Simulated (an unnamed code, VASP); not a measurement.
**One calculation of C, two programs**

INCAR

```
SYSTEM = C
  PREC = Accurate
  ENCUT = 520
  EDIFF = 1E-7
  ISMEAR = -1
  SIGMA = 0.03
  LREAL = .FALSE.
  LASPH = .TRUE.
  NELM = 80
  ALGO = Normal
  ISIF = 2
  LWAVE = .FALSE.
  LCHARG = .FALSE.
  GGA = PS
  NBANDS = 11
```

Contents of KPOINTS:

```
regular mesh
0
G
  17 17 17
  0 0 0
```

File POSCAR:

```
C
1.0
    1.2157460830      0.7019113283      3.3470108394
   -1.2157460830      0.7019113283      3.3470108394
    0.0000000000     -1.4038226566      3.3470108394
C
2
Direct
    0.1640000000      0.1640000000      0.1640000000
    0.8360000000      0.8360000000      0.8360000000
```

Input for the unnamed code:

```yaml
crystal:
  lattice:
    - [1.215746083, 0.7019113283, 3.3470108394]
    - [-1.215746083, 0.7019113283, 3.3470108394]
    - [0.0, -1.4038226566, 3.3470108394]
  atoms:
    - { symbol: C, position: [0.164, 0.164, 0.164] }
    - { symbol: C, position: [0.836, 0.836, 0.836] }
kpoints:
  mp_grid: { grid: [17, 17, 17] }
  band_path:
    path:
      - [0.0, 0.0, 0.0]
      - [0.5, 0.5, 0.5]
      - [0.8040136682, 0.1959863318, 0.5]
      - [0.5, -0.1959863319, 0.1959863318]
      - [0.5, 0.0, 0.0]
      - [0.0, 0.0, 0.0]
      - [0.3479931659, -0.3479931659, 0.0]
      - [0.6520068341, 0.0, 0.3479931659]
      - [0.5, 0.0, 0.5]
    npoints: 5
scf:
  occupations: { method: fermi_dirac, width: 0.03 }
hamiltonian:
  xc: pbesol
  pseudopotentials: { kind: all_electron, lapw: { basis_error: 0.0005 } }
output:
  forces: true
  stress: true
  eigenvalues: true
```

Change from the starting cell: equal xx and yy strain of -1 %.

Alike in both runs: task single point; functional PBEsol; k mesh 17 × 17 × 17; occupations fermi-dirac, width 0.03 eV; no spin polarisation.

|  | VASP | unnamed code |
| --- | --- | --- |
| version | VASP 6.6.1 | unnamed code |
| potentials or method | VASP PAW PBE potentials, release 64 (C), cutoff 520 eV | all-electron LAPW, scalar-relativistic |

The unnamed code gave:

```
pressure (GPa)                                                : 10.0
traceless stress, the component that is largest in VASP (GPa) : -9.10
rms of the force components (eV/Å)                            : 0.503
```

Question: Which values does VASP return?

Answer: Pressure (GPa): 10.8; traceless stress, the component that is largest in VASP (GPa): -9.95; rms of the force components (eV/Å): 0.500.

VASP's potentials were made for PBE, not for PBEsol. Atom by atom the forces differ by 0.003 eV/Å (rms over components). The unnamed code ran all-electron here, and VASP with PAW potentials.

Run times:

|  | unnamed code | VASP |
| --- | --- | --- |
| wall time | 25 s | not given |
| run on | 1 thread | 1 core |
| processor | Intel Xeon 6975P-C (Granite Rapids) | AMD EPYC 7R13 (Zen 3) |
| launch command | `dft run input.yaml --threads 1 --pin off --max-ram 3072MiB --backend cpu --events-out ev --progress --plain --runs-dir out` | `mpirun -np 1 vasp_std > vasp.out` |

Each run was timed once on a shared host, so it is rough. A time includes anything else that the run computed. The unnamed code was a development build.
